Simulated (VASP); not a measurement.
# SrO in VASP: notebook

Runs on SrO. Level: HSE06. Tasks: single point.

Program: VASP 6.6.1. These are calculated values, not measurements. Logs are shortened: lines on timing, memory, paths and dates and some standing lists are left out, and cuts for length are marked.

### Step 1. The cell of the first run

Symmetry: Pm-3m, No. 221, cubic system. The conventional cell has a = 3.037 Å, b = 3.037 Å, c = 3.037 Å, α = 90.00°, β = 90.00°, γ = 90.00°. Within 3.5 Å of Sr (site symmetry m-3m) lie 8 O at 2.63 Å and 6 Sr at 3.04 Å. Within 3.5 Å of O (site symmetry m-3m) lie 8 Sr at 2.63 Å and 6 O at 3.04 Å.

### Step 2. Single point, HSE06 (strain -2.1%)

File POSCAR:

```
SrO
1.0
    3.0367740437      0.0000000000      0.0000000000
    0.0000000000      3.0367740437      0.0000000000
    0.0000000000      0.0000000000      3.0367740437
Sr O
1 1
Direct
    0.0000000000      0.0000000000      0.0000000000
    0.5000000000      0.5000000000      0.5000000000
```

File INCAR.step1:

```
  PREC = Accurate
  ENCUT = 520
  EDIFF = 1E-5
  ISMEAR = 0
  SIGMA = 0.01
  LREAL = F
  LASPH = T
  NELM = 60
  ALGO = Normal
  ISIF = 2
  LWAVE = T
  NBANDS = 15
  GGA = PE
```

File INCAR.step2:

```
  PREC = Accurate
  ENCUT = 520
  EDIFF = 1E-6
  ISMEAR = 0
  SIGMA = 0.01
  LREAL = F
  LASPH = T
  NELM = 60
  ALGO = Normal
  ISIF = 2
  LWAVE = F
  LCHARG = T
  GGA = PE
  LHFCALC = T
  HFSCREEN = 0.2079
  PRECFOCK = Normal
  LELF = T
  LVHAR = T
  NBANDS = 15
  ISTART = 1
```

File KPOINTS:

```
regular mesh
0
Gamma
  6 6 6
```

Potentials or basis: VASP PAW PBE potentials, release 64 (Sr_sv, O).

On the command line:

```
cat potpaw_PBE.64/Sr_sv/POTCAR potpaw_PBE.64/O/POTCAR > POTCAR
cp INCAR.step1 INCAR
mpirun -np 1 vasp_std > vasp.out
cp INCAR.step2 INCAR
mpirun -np 1 vasp_std > vasp.out
```

OUTCAR:

```text
PREC = Accurate
   ENCUT = 520
   EDIFF = 1E-6
   ISMEAR = 0
   LREAL = F
   LASPH = T
   NELM = 60
   ISIF = 2
   GGA = PE
   LHFCALC = T
   HFSCREEN = 0.2079
   PRECFOCK = Normal
   ISTART = 1

 ion  position               nearest neighbor table
   1  0.000  0.000  0.000-   2 2.63   2 2.63   2 2.63   2 2.63   2 2.63   2 2.63   2 2.63   2 2.63

   2  0.500  0.500  0.500-   1 2.63   1 2.63   1 2.63   1 2.63   1 2.63   1 2.63   1 2.63   1 2.63

  LATTYP: Found a simple cubic cell.
 ALAT       =     3.0367740437

  Lattice vectors:

 A1 = (   3.0367740437,   0.0000000000,   0.0000000000)
 A2 = (   0.0000000000,   3.0367740437,   0.0000000000)
 A3 = (   0.0000000000,   0.0000000000,   3.0367740437)

Analysis of symmetry for initial positions (statically):
=====================================================================
 Subroutine PRICEL returns:
 Original cell was already a primitive cell.

 Routine SETGRP: Setting up the symmetry group for a
 simple cubic supercell.

 Subroutine GETGRP returns: Found 48 space group operations
 (whereof 48 operations were pure point group operations)
 out of a pool of 48 trial point group operations.

The static configuration has the point symmetry O_h .

Analysis of symmetry for dynamics (positions and initial velocities):
=====================================================================
 Subroutine PRICEL returns:
 Original cell was already a primitive cell.

 Routine SETGRP: Setting up the symmetry group for a
 simple cubic supercell.

 Subroutine GETGRP returns: Found 48 space group operations
 (whereof 48 operations were pure point group operations)
 out of a pool of 48 trial point group operations.

The dynamic configuration has the point symmetry O_h .

 Subroutine INISYM returns: Found 48 space group operations
 (whereof 48 operations are pure point group operations),
 and found     1 'primitive' translations

----------------------------------------------------------------------------------------

                                     Primitive cell

  volume of cell :      28.0051

  direct lattice vectors                    reciprocal lattice vectors
     3.036774044  0.000000000  0.000000000     0.329296808  0.000000000  0.000000000
     0.000000000  3.036774044  0.000000000     0.000000000  0.329296808  0.000000000
     0.000000000  0.000000000  3.036774044     0.000000000  0.000000000  0.329296808
[... 96 lines left out ...]
   IALGO  =     38    algorithm
   IMIX   =      1    mixing-type and parameters
     AMIX     =   0.40;   BMIX     =  1.00
     AMIX_MAG =   1.60;   BMIX_MAG =  1.00
  volume/ion in A,a.u.               =      14.00        94.49
  Fermi-wavevector in a.u.,A,eV,Ry     =   1.358425  2.567051 25.107084  1.845319
  Thomas-Fermi vector in A             =   2.485259
   LORBIT       =      0    0 simple, 1 ext, 2 COOP (PROOUT), +10 PAW based schemes
   GGA     = PE    functional components
   LHFCALC =     T    Hartree Fock is set to
   PRECFOCK=normal    Normal, Fast or Accurate (Low or Medium for compatibility)
   ENCUT4O =  -1.0   cutoff for four orbital integrals eV
   NKREDX  =     1    reduce k-point grid by
   NKREDY  =     1    reduce k-point grid by
   NKREDZ  =     1    reduce k-point grid by
   AEXX    =    0.2500 exact exchange contribution
   HFSCREEN=    0.2079 screening length (either q_TF or 0.3 A-1)
   HFSCREENC=   0.2079 screening length for correlation (either q_TF or 0.3 A-1)
   ENCUTFOCK=  -1.0 apply spherical cutoff to Coloumb kernel
   IVDW    =     0    specifies the selected vdW correction
   LEPSILON=     F    determine dielectric tensor
   LRPA    =     F    only Hartree local field effects (RPA)
 non-spin polarized calculation
 Gauss-broadening in eV      SIGMA  =   0.01
  energy-cutoff  :      520.00
  volume of cell :       28.01
 maximum number of plane-waves:       768
 NGX is ok and might be reduce to    24

 number of electron      16.0000005 magnetization

 Free energy of the ion-electron system (eV)
  ---------------------------------------------------
  ext. energy  EPLUGINS =         0.00000000
  ---------------------------------------------------
  free energy    TOTEN  =       -13.31037757 eV

  energy without entropy =      -13.31037757  energy(sigma->0) =      -13.31037757

 E-fermi :   2.5527     XC(G=0):  -9.1616

 val. band max:        2.4466403977   @ k =   0.5000   0.5000   0.0000
 cond. band min:       6.7197911082   @ k =   0.0000   0.0000   0.0000
 fundamental gap:      4.2731507106
 Fermi energy:         2.5527098692

 k-point     1 :       0.0000    0.0000    0.0000
  band No.  band energies     occupation
      1     -33.3079      2.00000
      2     -14.8938      2.00000
      3     -13.0220      2.00000
      4     -13.0220      2.00000
      5     -13.0220      2.00000
      6       2.4210      2.00000
      7       2.4210      2.00000
      8       2.4210      2.00000
      9       6.7198      0.00000
     10       6.7198      0.00000
     11       9.5386      0.00000
     12      15.4818      0.00000
     13      15.4818      0.00000
     14      15.4818      0.00000
[... 329 lines left out ...]
      2     -14.3431      2.00000
      3     -14.3431      2.00000
      4     -14.3431      2.00000
      5     -14.0700      2.00000
      6      -0.9820      2.00000
      7      -0.9820      2.00000
      8      -0.9820      2.00000
      9      13.1738      0.00000
     10      13.1738      0.00000
     11      13.1738      0.00000
     12      18.7153      0.00000
     13      18.7153      0.00000
     14      18.9966      0.00000
     15      18.9966      0.00000

------------------------ aborting loop because EDIFF is reached ----------------------------------------

  FORCE on cell =-STRESS in cart. coord.  units (eV):
  Direction    XX          YY          ZZ          XY          YZ          ZX
  --------------------------------------------------------------------------------------
  -------------------------------------------------------------------------------------
  Total        1.4117417      1.4117417      1.4117417     -0.0000000     -0.0000000     -0.0000000
  in kB       80.7659640     80.7659640     80.7659640     -0.0000000     -0.0000000     -0.0000000
  external PRESSURE =      80.7659640 kB  Pullay stress =       0.0000000 kB

 VOLUME and BASIS-vectors are now :
 -----------------------------------------------------------------------------
  energy-cutoff  :      520.00
  volume of cell :       28.01
      direct lattice vectors                 reciprocal lattice vectors
     3.036774044  0.000000000  0.000000000     0.329296808  0.000000000  0.000000000
     0.000000000  3.036774044  0.000000000     0.000000000  0.329296808  0.000000000
     0.000000000  0.000000000  3.036774044     0.000000000  0.000000000  0.329296808

 POSITION                                       TOTAL-FORCE (eV/Angst)
 -----------------------------------------------------------------------------------
      0.00000      0.00000      0.00000         0.000000      0.000000      0.000000
      1.51839      1.51839      1.51839         0.000000      0.000000      0.000000
 -----------------------------------------------------------------------------------
    total drift:                                0.000000      0.000000      0.000000

  FREE ENERGIE OF THE ION-ELECTRON SYSTEM (eV)
  ---------------------------------------------------
  free  energy   TOTEN  =       -13.3103775697 eV

  energy  without entropy=      -13.3103775697  energy(sigma->0) =      -13.31037757
```

OUTCAR.step1:

```text
PREC = Accurate
   ENCUT = 520
   EDIFF = 1E-5
   ISMEAR = 0
   LREAL = F
   LASPH = T
[... 575 lines left out ...]
 -----------------------------------------------------------------------------------
      0.00000      0.00000      0.00000         0.000000      0.000000      0.000000
      1.51839      1.51839      1.51839         0.000000      0.000000      0.000000
 -----------------------------------------------------------------------------------
    total drift:                                0.000000      0.000000     -0.000000

  FREE ENERGIE OF THE ION-ELECTRON SYSTEM (eV)
  ---------------------------------------------------
  free  energy   TOTEN  =       -11.1238743387 eV

  energy  without entropy=      -11.1238743387  energy(sigma->0) =      -11.12387434
```

It took 18 min on 1 thread of Intel Xeon Platinum 8488C (Sapphire Rapids), shared host; peak memory 0.26 GiB.

Results:

* Free energy: -13.3104 eV
* Pressure: 8.1 GPa
* Band gap on the k mesh: 4.27 eV (least direct gap 4.30 eV)

Caveat: the cell differs from its parent crystal (strain -2.1%); the cell stands under pressure; the structure was generated, so it needn't be the stable form of SrO; the PAW data sets were made with another functional, which shifts forces and pressure a little.

### Step 3. Single point, HSE06 (strain along [111] +4.6%)

File POSCAR:

```
SrO
1.0
    3.1507526206      0.0478875509      0.0478875509
    0.0478875509      3.1507526206      0.0478875509
    0.0478875509      0.0478875509      3.1507526206
Sr O
1 1
Direct
    0.0000000000      0.0000000000      0.0000000000
    0.5000000000      0.5000000000      0.5000000000
```

File INCAR.step1:

```
SYSTEM = SrO
  ALGO = Normal
  EDIFF = 1E-5
  ENCUT = 520
  GGA = PE
  ISIF = 2
  ISMEAR = 0
  LASPH = .True.
  LCHARG = .False.
  LREAL = .False.
  LWAVE = .True.
  NBANDS = 15
  NELM = 100
  PREC = Accurate
  SIGMA = 0.01
```

File INCAR.step2:

```
SYSTEM = SrO
  ALGO = Normal
  EDIFF = 1E-6
  ENCUT = 520
  GGA = PE
  HFSCREEN = 0.2079
  ISIF = 2
  ISMEAR = 0
  ISTART = 1
  LASPH = .True.
  LCHARG = .False.
  LHFCALC = .True.
  LREAL = .False.
  LWAVE = .False.
  NBANDS = 15
  NELM = 100
  PREC = Accurate
  PRECFOCK = Normal
  SIGMA = 0.01
```

File KPOINTS:

```
k-points
0
Gamma
  6 6 6
  0 0 0
```

Potentials or basis: VASP PAW PBE potentials, release 64 (Sr_sv, O).

On the command line:

```
cat potpaw_PBE.64/Sr_sv/POTCAR potpaw_PBE.64/O/POTCAR > POTCAR
cp INCAR.step1 INCAR
mpirun -np 1 vasp_std > vasp.out
cp INCAR.step2 INCAR
mpirun -np 1 vasp_std > vasp.out
```

OUTCAR:

```text
SYSTEM = SrO
   EDIFF = 1E-6
   ENCUT = 520
   GGA = PE
   HFSCREEN = 0.2079
   ISIF = 2
   ISMEAR = 0
   ISTART = 1
   LASPH = .True.
   LHFCALC = .True.
   LREAL = .False.
   NELM = 100
   PREC = Accurate
   PRECFOCK = Normal

 ion  position               nearest neighbor table
   1  0.000  0.000  0.000-   2 2.70   2 2.70   2 2.70   2 2.70   2 2.70   2 2.70   2 2.81   2 2.81

   2  0.500  0.500  0.500-   1 2.70   1 2.70   1 2.70   1 2.70   1 2.70   1 2.70   1 2.81   1 2.81

  LATTYP: Found a trigonal (rhomboedric) cell.
 ALAT       =     3.1514803682
 COS(alpha) =     0.0306143899

  Lattice vectors:

 A1 = (   3.1507526206,   0.0478875509,   0.0478875509)
 A2 = (   0.0478875509,   3.1507526206,   0.0478875509)
 A3 = (   0.0478875509,   0.0478875509,   3.1507526206)

Analysis of symmetry for initial positions (statically):
=====================================================================
 Subroutine PRICEL returns:
 Original cell was already a primitive cell.

 Routine SETGRP: Setting up the symmetry group for a
 trigonal (rhombohedral) supercell.

 Subroutine GETGRP returns: Found 12 space group operations
 (whereof 12 operations were pure point group operations)
 out of a pool of 12 trial point group operations.

The static configuration has the point symmetry D_3d.

Analysis of symmetry for dynamics (positions and initial velocities):
=====================================================================
 Subroutine PRICEL returns:
 Original cell was already a primitive cell.

 Routine SETGRP: Setting up the symmetry group for a
 trigonal (rhombohedral) supercell.

 Subroutine GETGRP returns: Found 12 space group operations
 (whereof 12 operations were pure point group operations)
 out of a pool of 12 trial point group operations.

The dynamic configuration has the point symmetry D_3d.

 Subroutine INISYM returns: Found 12 space group operations
 (whereof 12 operations are pure point group operations),
[... 125 lines left out ...]
   NKREDX  =     1    reduce k-point grid by
   NKREDY  =     1    reduce k-point grid by
   NKREDZ  =     1    reduce k-point grid by
   AEXX    =    0.2500 exact exchange contribution
   HFSCREEN=    0.2079 screening length (either q_TF or 0.3 A-1)
   HFSCREENC=   0.2079 screening length for correlation (either q_TF or 0.3 A-1)
   ENCUTFOCK=  -1.0 apply spherical cutoff to Coloumb kernel
   IVDW    =     0    specifies the selected vdW correction
   LEPSILON=     F    determine dielectric tensor
   LRPA    =     F    only Hartree local field effects (RPA)
 non-spin polarized calculation
 Gauss-broadening in eV      SIGMA  =   0.01
  energy-cutoff  :      520.00
  volume of cell :       31.26
 maximum number of plane-waves:       858
  NGX = 18; NGY = 18; NGZ = 18

 number of electron      16.0000002 magnetization

 Free energy of the ion-electron system (eV)
  ---------------------------------------------------
  ext. energy  EPLUGINS =         0.00000000
  ---------------------------------------------------
  free energy    TOTEN  =       -13.34895710 eV

  energy without entropy =      -13.34895710  energy(sigma->0) =      -13.34895710

 E-fermi :   2.0246     XC(G=0):  -8.7176

 val. band max:        1.8712106982   @ k =   0.5000   0.5000   0.0000
 cond. band min:       6.1453494729   @ k =   0.0000   0.0000   0.0000
 fundamental gap:      4.2741387747
 Fermi energy:         2.0246248773

 k-point     1 :       0.0000    0.0000    0.0000
  band No.  band energies     occupation
      1     -34.1350      2.00000
      2     -15.2653      2.00000
      3     -14.1080      2.00000
      4     -14.1080      2.00000
      5     -14.0883      2.00000
      6       1.7636      2.00000
      7       1.7636      2.00000
      8       1.7883      2.00000
      9       6.1453      0.00000
     10       6.1454      0.00000
     11       7.6117      0.00000
     12      13.8767      0.00000
     13      13.8767      0.00000
     14      14.0845      0.00000
[... 401 lines left out ...]
      2     -15.9327      2.00000
      3     -15.0514      2.00000
      4     -14.3508      2.00000
      5     -14.1202      2.00000
      6      -0.0176      2.00000
      7       0.1662      2.00000
      8       1.2132      2.00000
      9       8.9908      0.00000
     10       9.2586      0.00000
     11      11.2119      0.00000
     12      11.5336      0.00000
     13      13.2830      0.00000
     14      16.7786      0.00000
     15      18.4749      0.00000

 [... further k-points ...]
[... 5 lines left out ...]
  --------------------------------------------------------------------------------------
  -------------------------------------------------------------------------------------
  Total       -0.6688640     -0.6688640     -0.6688640      0.0674055      0.0674055      0.0674055
  in kB      -34.2849480    -34.2849480    -34.2849480      3.4551050      3.4551050      3.4551050
  external PRESSURE =     -34.2849480 kB  Pullay stress =       0.0000000 kB

 VOLUME and BASIS-vectors are now :
 -----------------------------------------------------------------------------
  energy-cutoff  :      520.00
  volume of cell :       31.26
      direct lattice vectors                 reciprocal lattice vectors
     3.150752621  0.047887551  0.047887551     0.317528989 -0.004753797 -0.004753797
     0.047887551  3.150752621  0.047887551    -0.004753797  0.317528989 -0.004753797
     0.047887551  0.047887551  3.150752621    -0.004753797 -0.004753797  0.317528989

 POSITION                                       TOTAL-FORCE (eV/Angst)
 -----------------------------------------------------------------------------------
      0.00000      0.00000      0.00000         0.000000      0.000000      0.000000
      1.62326      1.62326      1.62326        -0.000000     -0.000000      0.000000
 -----------------------------------------------------------------------------------
    total drift:                                0.000000      0.000000      0.000000

  FREE ENERGIE OF THE ION-ELECTRON SYSTEM (eV)
  ---------------------------------------------------
  free  energy   TOTEN  =       -13.3489571021 eV

  energy  without entropy=      -13.3489571021  energy(sigma->0) =      -13.34895710
```

OSZICAR.step1:

```text
N       E                     dE             d eps       ncg     rms          rms(c)
DAV:   1     0.664671412805E+02    0.66467E+02   -0.86827E+03   960   0.106E+03
DAV:   2    -0.103080563806E+02   -0.76775E+02   -0.71542E+02  1261   0.224E+02
DAV:   3    -0.131721679819E+02   -0.28641E+01   -0.28511E+01  1228   0.389E+01
DAV:   4    -0.132305135257E+02   -0.58346E-01   -0.58333E-01  1232   0.520E+00
DAV:   5    -0.132315252871E+02   -0.10118E-02   -0.10117E-02  1255   0.546E-01    0.145E+01
DAV:   6    -0.113777565258E+02    0.18538E+01   -0.50972E+00  1009   0.178E+01    0.169E+01
DAV:   7    -0.112598425606E+02    0.11791E+00   -0.29683E-01  1062   0.418E+00    0.984E+00
DAV:   8    -0.112243341207E+02    0.35508E-01   -0.12712E-01  1184   0.350E+00    0.705E-01
DAV:   9    -0.112254641168E+02   -0.11300E-02   -0.75423E-03  1199   0.674E-01    0.222E-01
DAV:  10    -0.112253987741E+02    0.65343E-04   -0.62498E-04  1093   0.278E-01    0.104E-01
DAV:  11    -0.112254570250E+02   -0.58251E-04   -0.93724E-05  1089   0.915E-02    0.406E-02
DAV:  12    -0.112254591528E+02   -0.21278E-05   -0.72076E-06   902   0.322E-02
   1 F= -.11225459E+02 E0= -.11225459E+02  d E =-.654218-138
```

Wall time 28 min (1 thread of Intel Xeon Platinum 8488C (Sapphire Rapids), shared host); peak memory 0.26 GiB.

What came out:

| Quantity | Value |
| --- | --- |
| Free energy | -13.3490 eV |
| Pressure | -3.4 GPa |
| Band gap on the k mesh | 4.27 eV (least direct gap 4.36 eV) |

Caveat: the cell differs from its parent crystal (strain along [111] +4.6%); the cell stands under tension; the structure was generated, so it needn't be the stable form of SrO; the PAW data sets were made with another functional, which shifts forces and pressure a little.
